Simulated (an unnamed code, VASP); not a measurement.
# Two plane-wave programs on GaN

```
Ga N
1.0
    -0.49286    2.05641    2.05641
     2.05641   -0.49286    2.05641
     2.05641    2.05641   -0.49286
Ga N
1 1
Direct
  0.00000 0.00000 0.00000
  0.75000 0.75000 0.75000
```

Alike in both runs: task single point; functional PBE; k mesh 12 × 12 × 12; occupations gaussian, width 0.05 eV; no spin polarisation.

|  | VASP | unnamed code |
| --- | --- | --- |
| version | VASP 6.6.1 | unnamed code |
| potentials or method | VASP PAW PBE potentials, release 64 (Ga_d, N), cutoff 520 eV | scalar-relativistic, plane waves, PAW |
| valence electrons in the cell | 18 | 18 |

The unnamed code gave:

```
gap on the k mesh at the Fermi level (eV) : 0.36
least direct gap on the mesh (eV)         : 0.43
rms of the force components (eV/Å)        : 6.459
```

Question: What did VASP give for the same quantities?

Answer: gap on the k mesh at the Fermi level (eV): 0.36; least direct gap on the mesh (eV): 0.44; rms of the force components (eV/Å): 6.280.

Atom by atom the forces differ by 0.179 eV/Å (rms over components). The functional is the same, so the differences come from potentials, cutoffs and numerics.

Cost of the runs:

- unnamed code: 2.6 s of wall time on 1 thread of an Intel Xeon 6975P-C (Granite Rapids), started by `dft run input.yaml --threads 1 --pin off --max-ram 2560MiB --backend cpu --events-out ev --progress --plain --runs-dir out`.

Each run was timed once on a host shared with other jobs, which can slow it. A time includes anything else that the run computed. The unnamed code was a development build. These times show the scale of the cost.
